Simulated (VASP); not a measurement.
# GaN (P6_3mc) in VASP: single point with PBE

Aim: the single point of GaN with PBE.

Program: VASP 6.6.1. These are calculated values, not measurements. Logs are shortened: lines on timing, memory, paths and dates and some standing lists are left out, and cuts for length are marked.

### Step 1. The cell of the first run

It takes space group P6_3mc (No. 186, hexagonal). Conventional cell: a = 3.219 Å, b = 3.219 Å, c = 5.244 Å, α = 90.00°, β = 90.00°, γ = 120.00°. Ga (site symmetry 3m) has 4 N at 1.97 to 1.98 Å within 2.6 Å. N (site symmetry 3m) has 4 Ga at 1.97 to 1.98 Å within 2.6 Å.

### Step 2. Single point, PBE

INCAR

```
SYSTEM = GaN
PREC = Accurate
ENCUT = 600
EDIFF = 1E-6
ISMEAR = -1
SIGMA = 0.01
LREAL = .False.
LASPH = .True.
NELM = 120
ALGO = Normal
ISIF = 2
LWAVE = .False.
LCHARG = .False.
GGA = PE
ISYM = 0
NBANDS = 26
GGA_COMPAT = .False.
```

KPOINTS

```
Automatic mesh
0
Gamma
  3 3 2
  0.25 0.25 0.25
```

POSCAR

```
GaN
1.0
    3.2186213459      0.0000000000      0.0000000000
   -1.6093106729      2.7874078507      0.0000000000
    0.0000000000      0.0000000000      5.2435339950
Ga N
2 2
Direct
    0.6666666667      0.3333333333      0.4991368700
    0.3333333333      0.6666666667      0.9991368700
    0.6666666667      0.3333333333      0.8758631300
    0.3333333333      0.6666666667      0.3758631300
```

Potentials or basis: VASP PAW PBE potentials, release 64 (Ga_d, N).

Run with:

```
cat potpaw_PBE.64/Ga_d/POTCAR potpaw_PBE.64/N/POTCAR > POTCAR
mpirun -np 1 vasp_std > vasp.out
```

OUTCAR:

```text
SYSTEM = GaN
   PREC = Accurate
   ENCUT = 600
   EDIFF = 1E-6
   ISMEAR = -1
   LREAL = .False.
   LASPH = .True.
   NELM = 120
   ISIF = 2
   GGA = PE
   ISYM = 0

 ion  position               nearest neighbor table
   1  0.667  0.333  0.499-   4 1.97   4 1.97   4 1.97   3 1.98
   2  0.333  0.667  0.999-   3 1.97   3 1.97   3 1.97   4 1.98
   3  0.667  0.333  0.876-   2 1.97   2 1.97   2 1.97   1 1.98
   4  0.333  0.667  0.376-   1 1.97   1 1.97   1 1.97   2 1.98

IMPORTANT INFORMATION: All symmetrisations will be switched off!
NOSYMM: (Re-)initialisation of all symmetry stuff for point group C_1.

----------------------------------------------------------------------------------------

                                     Primitive cell

  volume of cell :      47.0429

  direct lattice vectors                    reciprocal lattice vectors
     3.218621346  0.000000000  0.000000000     0.310692030  0.179378127  0.000000000
    -1.609310673  2.787407851  0.000000000     0.000000000  0.358756254  0.000000000
     0.000000000  0.000000000  5.243533995     0.000000000  0.000000000  0.190711074

  length of vectors
     3.218621346  3.218621346  5.243533995     0.358756254  0.358756254  0.190711074

  position of ions in fractional coordinates (direct lattice)
     0.666666667  0.333333333  0.499136870
     0.333333333  0.666666667  0.999136870
     0.666666667  0.333333333  0.875863130
     0.333333333  0.666666667  0.375863130

  ion indices of the primitive-cell ions
   primitive index   ion index
                 1           1
                 2           2
                 3           3
                 4           4

----------------------------------------------------------------------------------------

 KPOINTS: Automatic mesh

Automatic generation of k-mesh.
 Grid dimensions read from file:
 generate k-points for:    3    3    2

 Generating k-lattice:

  Cartesian coordinates                     Fractional coordinates (reciprocal lattice)
     0.103564010  0.059792709  0.000000000     0.333333333 -0.000000000  0.000000000
     0.000000000  0.119585418  0.000000000     0.000000000  0.333333333  0.000000000
     0.000000000  0.000000000  0.095355537     0.000000000  0.000000000  0.500000000

  Length of vectors
     0.119585418  0.119585418  0.095355537

  Shift w.r.t. Gamma in fractional coordinates (k-lattice)
     0.250000000  0.250000000  0.250000000

 Subroutine IBZKPT returns following result:
 ===========================================

 Found    108 irreducible k-points:

 Following reciprocal coordinates:
            Coordinates               Weight
  0.083333  0.083333  0.125000      2.000000
 -0.083333  0.166667  0.125000      2.000000
 -0.166667  0.083333  0.125000      2.000000
 -0.083333 -0.083333  0.125000      2.000000
  0.083333 -0.166667  0.125000      2.000000
  0.166667 -0.083333  0.125000      2.000000
[... 16 lines left out ...]
  0.083333  0.166667  0.125000      2.000000
 -0.166667  0.250000  0.125000      2.000000
 [... further k-points ...]
   k-points           NKPTS =    108   k-points in BZ     NKDIM =    108   number of bands    NBANDS=     26
   number of dos      NEDOS =    301   number of ions     NIONS =      4
   total plane-waves  NPLWV =  32928
   dimension x,y,z NGX =    28 NGY =   28 NGZ =   42
   dimension x,y,z NGXF=    56 NGYF=   56 NGZF=   84
   ions per type =               2   2
   NGX,Y,Z   is equivalent  to a cutoff of  14.46, 14.46, 13.32 a.u.
   NGXF,Y,Z  is equivalent  to a cutoff of  28.92, 28.92, 26.63 a.u.
 SYSTEM =  GaN
   PREC   = accura    normal or accurate (medium, high low for compatibility)
   ISTART =      0    job   : 0-new  1-cont  2-samecut
   ICHARG =      2    charge: 1-file 2-atom 10-const
   ISPIN  =      1    spin polarized calculation?
   LNONCOLLINEAR =      F non collinear calculations
   LSORBIT =      F    spin-orbit coupling
   LASPH  =      T    aspherical Exc in radial PAW
   ENCUT  =  600.0 eV  44.10 Ry    6.64 a.u.   6.43  6.43 10.47*2*pi/ulx,y,z
   NELM   =    120;   NELMIN=  2; NELMDL= -5     # of ELM steps
   EDIFF  = 0.1E-05   stopping-criterion for ELM
   LREAL  =      F    real-space projection
   EDIFFG = 0.1E-04   stopping-criterion for IOM
   NSW    =      0    number of steps for IOM
   IBRION =     -1    ionic relax: 0-MD 1-quasi-New 2-CG
   NFREE  =      0    steps in history (QN), initial steepest desc. (CG)
   ISIF   =      2    stress and relaxation
   ISYM   =      0    0-nonsym 1-usesym 2-fastsym
   POTIM  = 0.5000    time-step for ionic-motion
   TEBEG  =    0.0;   TEEND  =   0.0 temperature during run
   PSTRESS=    0.0 pullay stress
   NELECT =      36.0000    total number of electrons
   NUPDOWN=      -1.0000    fix difference up-down
   EMIN   =  10.00;   EMAX   =-10.00  energy-range for DOS
   EFERMI =   0.00;   METHOD = LEGACY
   ISMEAR =    -1;   SIGMA  =   0.01  broadening in eV -4-tet -1-fermi 0-gaus
   EFERMI_NEDOS =   21; number of points for ismear=-14 and -15
   IALGO  =     38    algorithm
   IMIX   =      4    mixing-type and parameters
     AMIX     =   0.40;   BMIX     =  1.00
     AMIX_MAG =   1.60;   BMIX_MAG =  1.00
  volume/ion in A,a.u.               =      11.76        79.37
  Fermi-wavevector in a.u.,A,eV,Ry     =   1.497422  2.829717 30.507965  2.242272
  Thomas-Fermi vector in A             =   2.609312
   LORBIT       =      0    0 simple, 1 ext, 2 COOP (PROOUT), +10 PAW based schemes
   GGA     = PE    functional components
   LHFCALC =     F    Hartree Fock is set to
   AEXX    =    0.0000 exact exchange contribution
   IVDW    =     0    specifies the selected vdW correction
   LEPSILON=     F    determine dielectric tensor
   LRPA    =     F    only Hartree local field effects (RPA)
 non-spin polarized calculation
  energy-cutoff  :      600.00
  volume of cell :       47.04
 maximum number of plane-waves:      1582
 NGX is ok and might be reduce to    28

 number of electron      36.0000002 magnetization

 Free energy of the ion-electron system (eV)
  ---------------------------------------------------
  ext. energy  EPLUGINS =         0.00000000
  ---------------------------------------------------
  free energy    TOTEN  =       -24.42325317 eV

  energy without entropy =      -24.42325317  energy(sigma->0) =      -24.42325317

 E-fermi :   5.0046     XC(G=0): -11.5197

 val. band max:        4.6983194717   @ k =   0.0833   0.0833   0.1250
 cond. band min:       8.2036240821   @ k =  -0.0833  -0.0833   0.1250
 fundamental gap:      3.5053046105
 Fermi energy:         5.0045672719

 k-point     1 :       0.0833    0.0833    0.1250
  band No.  band energies     occupation
      1     -10.5245      2.00000
      2      -9.8864      2.00000
      3      -8.3886      2.00000
      4      -8.3740      2.00000
      5      -8.3298      2.00000
      6      -8.3274      2.00000
[... 18 lines left out ...]
     25      15.6849      0.00000
     26      16.7766      0.00000

 k-point     2 :      -0.0833    0.1667    0.1250
  band No.  band energies     occupation
      1     -10.5245      2.00000
      2      -9.8864      2.00000
      3      -8.3886      2.00000
      4      -8.3740      2.00000
      5      -8.3298      2.00000
      6      -8.3274      2.00000
[... 18 lines left out ...]
     25      15.6849      0.00000
     26      16.7766      0.00000

 k-point     3 :      -0.1667    0.0833    0.1250
  band No.  band energies     occupation
      1     -10.5245      2.00000
      2      -9.8864      2.00000
      3      -8.3886      2.00000
      4      -8.3740      2.00000
      5      -8.3298      2.00000
      6      -8.3274      2.00000
[... 18 lines left out ...]
     25      15.6849      0.00000
     26      16.7766      0.00000

 k-point     4 :      -0.0833   -0.0833    0.1250
  band No.  band energies     occupation
      1     -10.5245      2.00000
      2      -9.8864      2.00000
      3      -8.3886      2.00000
      4      -8.3740      2.00000
      5      -8.3298      2.00000
      6      -8.3274      2.00000
[... 18 lines left out ...]
     25      15.6849      0.00000
     26      16.7766      0.00000

 k-point     5 :       0.0833   -0.1667    0.1250
  band No.  band energies     occupation
      1     -10.5245      2.00000
      2      -9.8864      2.00000
      3      -8.3886      2.00000
      4      -8.3740      2.00000
      5      -8.3298      2.00000
      6      -8.3274      2.00000
[... 18 lines left out ...]
     25      15.6849      0.00000
     26      16.7766      0.00000

 k-point     6 :       0.1667   -0.0833    0.1250
  band No.  band energies     occupation
      1     -10.5245      2.00000
      2      -9.8864      2.00000
      3      -8.3886      2.00000
      4      -8.3740      2.00000
      5      -8.3298      2.00000
      6      -8.3274      2.00000
[... 427 lines left out ...]
 k-point    21 :       0.1667   -0.2500    0.1250
  band No.  band energies     occupation
      1     -10.3306      2.00000
      2      -9.8429      2.00000
      3      -8.3647      2.00000
      4      -8.3537      2.00000
      5      -8.3026      2.00000
      6      -8.2841      2.00000
[... 18 lines left out ...]
     25      15.7798      0.00000
     26      17.2348      0.00000

 k-point    22 :       0.2500   -0.0833    0.1250
  band No.  band energies     occupation
      1     -10.3306      2.00000
      2      -9.8429      2.00000
      3      -8.3646      2.00000
      4      -8.3537      2.00000
      5      -8.3027      2.00000
      6      -8.2841      2.00000
[... 18 lines left out ...]
     25      15.7798      0.00000
     26      17.2348      0.00000

 k-point    23 :       0.0833    0.1667    0.1250
  band No.  band energies     occupation
      1     -10.3306      2.00000
      2      -9.8429      2.00000
      3      -8.3647      2.00000
      4      -8.3537      2.00000
      5      -8.3026      2.00000
      6      -8.2841      2.00000
[... 18 lines left out ...]
     25      15.7798      0.00000
     26      17.2348      0.00000

 k-point    24 :      -0.1667    0.2500    0.1250
  band No.  band energies     occupation
      1     -10.3306      2.00000
      2      -9.8429      2.00000
      3      -8.3646      2.00000
      4      -8.3537      2.00000
      5      -8.3027      2.00000
      6      -8.2841      2.00000
[... 18 lines left out ...]
     25      15.7798      0.00000
     26      17.2348      0.00000

 [... further k-points ...]

------------------------ aborting loop because EDIFF is reached ----------------------------------------

  FORCE on cell =-STRESS in cart. coord.  units (eV):
  Direction    XX          YY          ZZ          XY          YZ          ZX
  --------------------------------------------------------------------------------------
  -------------------------------------------------------------------------------------
  Total       -0.1248673     -0.1248715      0.0983905     -0.0000259     -0.0000130     -0.0000052
  in kB       -4.2526998     -4.2528439      3.3509608     -0.0008816     -0.0004415     -0.0001769
  external PRESSURE =      -1.7181943 kB  Pullay stress =       0.0000000 kB

 VOLUME and BASIS-vectors are now :
 -----------------------------------------------------------------------------
  energy-cutoff  :      600.00
  volume of cell :       47.04
      direct lattice vectors                 reciprocal lattice vectors
     3.218621346  0.000000000  0.000000000     0.310692030  0.179378127  0.000000000
    -1.609310673  2.787407851  0.000000000     0.000000000  0.358756254  0.000000000
     0.000000000  0.000000000  5.243533995     0.000000000  0.000000000  0.190711074

 POSITION                                       TOTAL-FORCE (eV/Angst)
 -----------------------------------------------------------------------------------
      1.60931      0.92914      2.61724        -0.000002     -0.000000     -0.004664
     -0.00000      1.85827      5.23901         0.000005     -0.000001     -0.004666
      1.60931      0.92914      4.59262        -0.000001     -0.000000      0.004715
     -0.00000      1.85827      1.97085        -0.000001      0.000001      0.004615
 -----------------------------------------------------------------------------------
    total drift:                                0.000002      0.000006      0.000293

  FREE ENERGIE OF THE ION-ELECTRON SYSTEM (eV)
  ---------------------------------------------------
  free  energy   TOTEN  =       -24.4232531693 eV

  energy  without entropy=      -24.4232531693  energy(sigma->0) =      -24.42325317
```

Wall time 3.2 min (1 thread of Intel Xeon 8481C, shared host); peak memory 0.27 GiB.

Results:

```yaml
Free_energy: -24.4233 eV
Pressure: -0.2 GPa
Largest_force: 0.005 eV/Å
Band_gap_on_the_k_mesh: 3.51 eV
```

Forces in eV/Å, atoms in the order of the input:
```
Ga   0.000  0.000 -0.005
Ga   0.000  0.000 -0.005
N    0.000  0.000  0.005
N    0.000  0.000  0.005
```

Stress tensor (GPa, compression positive):
```
-0.43  0.00  0.00
 0.00 -0.43  0.00
 0.00  0.00  0.34
```

Caveat: a shifted mesh leaves out Γ, where band edges can lie.
